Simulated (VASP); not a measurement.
The system is Se.

```xyz
3
Lattice="4.3662 0.0000 0.0000 -2.1831 3.7812 0.0000 0.0000 0.0000 4.9536" Properties=species:S:1:pos:R:3 pbc="T T T"
Se    0.9841    0.0000    1.6512
Se   -0.4921    0.8523    3.3024
Se    1.6910    2.9289    0.0000
```

| Item | Value |
| --- | --- |
| Program | VASP 6.6.1 |
| Task | relaxation of cell and atoms |
| Functional | PBE |
| Potentials or basis | VASP PAW PBE potentials, release 64 (Se) |
| Cutoff | 500 eV |
| k mesh | 7 × 7 × 5 |
| Occupations | gaussian, width 0.02 eV |
| Spin | no spin polarisation |

At the start: pressure 2.9 GPa; volume 27.26 Å³/atom.

Question: Where does the relaxation end?

Answer: Over 16 steps the energy falls by 13.5 meV/atom and the volume is 29.70 Å³/atom (+8.9 %); space group P3_121 (No. 152, to 0.1 Å) before and after.

Step by step:
```tsv
step	energy change (eV)	largest force (eV/Å)	pressure (GPa)	volume (Å³)
1	0.0000	0.4327	2.91	81.78
2	-0.0048	0.5154	-2.12	87.77
3	-0.0349	0.0941	0.10	84.78
4	-0.0349	0.0847	0.15	84.72
5	-0.0362	0.0649	0.13	85.00
6	-0.0377	0.0147	0.09	85.68
7	-0.0377	0.0076	0.09	85.77
8	-0.0382	0.0187	0.02	86.14
9	-0.0391	0.0518	-0.18	87.25
10	-0.0388	0.1151	-0.51	89.48
11	-0.0393	0.0738	-0.31	88.06
12	-0.0394	0.0698	-0.28	88.12
13	-0.0397	0.0572	-0.23	88.30
14	-0.0402	0.0308	-0.12	88.67
15	-0.0404	0.0256	0.12	89.41
16	-0.0405	0.0016	0.02	89.10
```

Final structure:
```cif
data_structure
_symmetry_space_group_name_H-M 'P 1'
_symmetry_Int_Tables_number 1
_cell_length_a 4.5151
_cell_length_b 4.5151
_cell_length_c 5.0469
_cell_angle_alpha 90.000
_cell_angle_beta 90.000
_cell_angle_gamma 120.000
_cell_volume 89.10
loop_
_atom_site_label
_atom_site_type_symbol
_atom_site_fract_x
_atom_site_fract_y
_atom_site_fract_z
_atom_site_occupancy
Se1 Se 0.21948 0.00000 0.33333 1
Se2 Se 0.00000 0.21948 0.66667 1
Se3 Se 0.78052 0.78052 0.00000 1
```

Run time: the PBE cell relaxation behind this (3 atoms in its input) took 3.1 min of wall time on one MPI rank of Intel Xeon Platinum 8375C (Ice Lake). Launch command: `mpirun -np 1 vasp_std > vasp.out`. The host was shared, so the time is rough.
